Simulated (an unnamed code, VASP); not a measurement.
One calculation of MoSeS, two programs

```
S Mo Se
1.0
     3.17561    0.00000    0.00000
    -1.58781    2.75016    0.00000
     0.00000    0.00000   25.12982
S Mo Se
1 1 1
Direct
  0.66667 0.33333 0.54489
  0.33333 0.66667 0.61000
  0.66667 0.33333 0.67726
```

Alike in both runs: task single point; functional PBEsol; dispersion D3(BJ); k mesh 12 × 12 × 1; occupations gaussian, width 0.04 eV; no spin polarisation.

```csv
,VASP,unnamed code
version,VASP 6.6.1,unnamed code
potentials or method,"VASP PAW PBE potentials, release 64 (S, Mo_sv, Se), cutoff 400 eV","scalar-relativistic, plane waves, PAW"
valence electrons in the cell,26,36
```

The unnamed code gave:

| Item | Value |
| --- | --- |
| gap on the k mesh at the Fermi level (eV) | 1.57 |
| least direct gap on the mesh (eV) | 1.86 |
| rms of the force components (eV/Å) | 0.765 |

Problem. What did VASP give for the same quantities?

Solution. gap on the k mesh at the Fermi level (eV): 1.57; least direct gap on the mesh (eV): 1.86; rms of the force components (eV/Å): 0.775.

VASP's potentials were made for PBE, not for PBEsol, and the unnamed code warns of the same on its side. Atom by atom the forces differ by 0.024 eV/Å (rms over components). VASP's potentials hold 26 valence electrons a cell and the unnamed code's 36, so a difference there can come from the potentials and not from the codes.

Run times:

- unnamed code: 4.2 s of wall time on 2 threads of an Intel Xeon 6975P-C (Granite Rapids), started by `dft run input.yaml --threads 2 --pin off --max-ram 5120MiB --backend cpu --events-out ev --progress --plain --runs-dir out`.

Each run was timed once on a shared host, so it is rough. A time includes anything else that the run computed. The unnamed code was a development build. These times show the scale of the cost.
